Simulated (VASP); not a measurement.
A run of VASP 6.6.1 is set up as follows.

The input INCAR:

```
  PREC = Accurate
  ENCUT = 520
  EDIFF = 1E-7
  ISMEAR = 0
  SIGMA = 0.05
  LREAL = False
  LASPH = True
  NELM = 150
  ALGO = Normal
  ISIF = 2
  LWAVE = False
  LCHARG = False
  ISPIN = 2
  MAGMOM = 2 0 0
  LORBIT = 11
  LMAXMIX = 6
  LDAU = True
  LDAUTYPE = 2
  LDAUL = 3 -1
  LDAUU = 3 0
  LDAUJ = 0 0
  LDAUPRINT = 1
  GGA = PE
  NBANDS = 24
```

Contents of KPOINTS:

```
Automatic mesh
0
Gamma
  6 6 6
```

File POSCAR:

```
PaF2
1.0
    1.8779774083      1.0842507622      5.6778329954
   -1.8779774083      1.0842507622      5.6778329954
    0.0000000000     -2.1685015244      5.6778329954
Pa F
1 2
Direct
    0.0000000000      0.0000000000      0.0000000000
    0.2520000000      0.2520000000      0.2520000000
    0.7480000000      0.7480000000      0.7480000000
```

Potentials or basis: VASP PAW PBE potentials, release 64 (Pa, F).

Launch:

```bash
$ cat potpaw_PBE.64/Pa/POTCAR potpaw_PBE.64/F/POTCAR > POTCAR
$ mpirun -np 1 vasp_std > vasp.out
```

Problem. What does it give for the pressure?

Solution. -5.8 GPa.

Problem. What does it give for the largest force?

Solution. 0.252 eV/Å.

Problem. Estimate the site moments.

Solution. Pa +2.19; F +0.04 μB.

Forces in eV/Å, atoms in the order of the input:
```
Pa   0.000  0.000  0.000
F    0.000  0.000 -0.252
F    0.000  0.000  0.252
```

Caveat: the stress differs along the axes, from -9 to 0 GPa.

The PBE+U single point behind this (3 atoms in its input) took 4.5 min (wall time) on one MPI rank of Intel Xeon 6975P-C (Granite Rapids). The host was shared with other jobs, which can slow a run.
